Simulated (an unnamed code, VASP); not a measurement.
**Two plane-wave programs on Be**

File INCAR:

```
SYSTEM = Be
PREC     = Accurate       ! precision mode
ENCUT    = 600            ! plane-wave cutoff, eV
EDIFF    = 1E-6           ! SCF threshold, eV
ISMEAR   = 0              ! smearing method
SIGMA    = 0.1            ! smearing width, eV
LREAL    = .FALSE.        ! projectors in reciprocal space
LASPH    = .TRUE.         ! aspherical terms in the spheres
NELM     = 100            ! most SCF steps
ALGO     = Fast           ! electronic algorithm
ISIF     = 3              ! what is computed and relaxed
LWAVE    = .FALSE.        ! write WAVECAR
LCHARG   = .FALSE.        ! write CHGCAR
GGA      = PE             ! functional
IBRION   = 2              ! ionic algorithm
NSW      = 100            ! ionic steps
EDIFFG   = -0.015         ! ionic threshold
```

Contents of KPOINTS:

```
regular mesh
0
G
  10 6 4
  0 0 0
```

File POSCAR:

```
Be
1.0
    1.1267218727     -1.9577462272      0.0188880990
   -3.3539582044     -1.9426153698     -0.0340931553
   -0.0832887468      0.0204859917     -7.1461911576
Be
8
Direct
    0.4615889189      0.8634198071      0.6355765643
    0.4831592065      0.8374411930      0.1365787174
    1.0837395062      0.3530986950      0.6297107110
    1.0234688622      0.2642835317      0.1107391474
    0.9749640876      0.6357676271      0.8740524216
    0.9837109818      0.6987434203      0.3745685548
    0.4678276058      0.1600574951      0.8800195794
    0.5215408310      0.1871882308      0.3587543042
```

Input for the unnamed code:

```yaml
crystal:
  lattice:
    - [1.1267218727, -1.9577462272, 0.018888099]
    - [-3.3539582044, -1.9426153698, -0.0340931553]
    - [-0.0832887468, 0.0204859917, -7.1461911576]
  atoms:
    - { symbol: Be, position: [0.4615889189, 0.8634198071, 0.6355765643] }
    - { symbol: Be, position: [0.4831592065, 0.837441193, 0.1365787174] }
    - { symbol: Be, position: [1.0837395062, 0.353098695, 0.629710711] }
    - { symbol: Be, position: [1.0234688622, 0.2642835317, 0.1107391474] }
    - { symbol: Be, position: [0.9749640876, 0.6357676271, 0.8740524216] }
    - { symbol: Be, position: [0.9837109818, 0.6987434203, 0.3745685548] }
    - { symbol: Be, position: [0.4678276058, 0.1600574951, 0.8800195794] }
    - { symbol: Be, position: [0.521540831, 0.1871882308, 0.3587543042] }
basis:
  ecutwfc: 420
kpoints:
  mp_grid: { grid: [10, 6, 4] }
hamiltonian:
  xc: pbe
scf:
  occupations: { method: gaussian, width: 0.1 }
output:
  forces: true
  stress: true
  eigenvalues: true
relax:
  adjacent_minimum: "off"
  f_tol: 0.015
  max_steps: 120
  cell: { stress_tol: 0.15 }
```

Change from the starting cell: structure listed in a database for this formula (P6_3/mmc, No. 194); cell x4, atoms moved at random (sigma 0.1 Å) and cell strained at random (1.5 %), then relaxed without symmetry.

Alike in both runs: task relaxation of cell and atoms; functional PBE; k mesh 10 × 6 × 4; occupations gaussian, width 0.1 eV; no spin polarisation.

|  | VASP | unnamed code |
| --- | --- | --- |
| version | VASP 6.6.1 | unnamed code |
| potentials or method | VASP PAW PBE potentials, release 64 (Be) | scalar-relativistic, plane waves, PAW |
| plane-wave cutoff (eV) | 600 | 420 |
| valence electrons in the cell | 16 | 16 |

```csv
,VASP,unnamed code,unnamed code less VASP
"gap on the k mesh at the Fermi level, each at its own relaxed structure (eV)",none,none,-
relaxed volume (Å³/atom),7.93,7.92,-0.013
relaxed length of the cell vector where the two differ most in proportion (Å),7.096,7.091,-0.0053
```

A gap of «none» marks a metal or a gap that the smearing closes.
